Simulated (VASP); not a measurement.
The system is Fe.

```
Fe
1.0
     0.00000    1.94174    1.96511
     1.49844    0.00000    1.96511
     1.49844    1.94174    0.00000
Fe
1
Direct
  0.00000 0.00000 0.00000
```

Base run:

```yaml
Program: VASP 6.6.1
Functional: PBEsol
Potentials_or_basis: VASP PAW PBE potentials, release 64 (Fe)
Cutoff: 520 eV
k_mesh: 11 × 11 × 11
Occupations: fermi-dirac, width 0.05 eV
Spin: collinear spin, ferromagnetic start
Starting_moments: "[3.0] μB"
Fixed_moment: 3 μB
```

Its results: pressure 12.3 GPa; site moments Fe +2.94 μB.

Question: The run is repeated on the same cell with these changes: fixed moment from 3 μB to 6 μB; moments at the start from [3.0] to [6.0]. What comes out?

Answer: Pressure 215.2 GPa; site moments Fe +5.53 μB.

Caveats: the cell stands under pressure; the PAW data sets were made with another functional, which shifts forces and pressure a little; the total moment is fixed, so each spin has its own Fermi level and the state may be an excited one.

Time and hardware: of two timed runs behind this (PBEsol single point), the shorter took 35 s of wall time and the longer 37 s, on one MPI rank of Intel Xeon Platinum 8559C (Emerald Rapids). Launch command: `mpirun -np 1 vasp_std > vasp.out`. The hosts were shared with other jobs, which can slow a run.
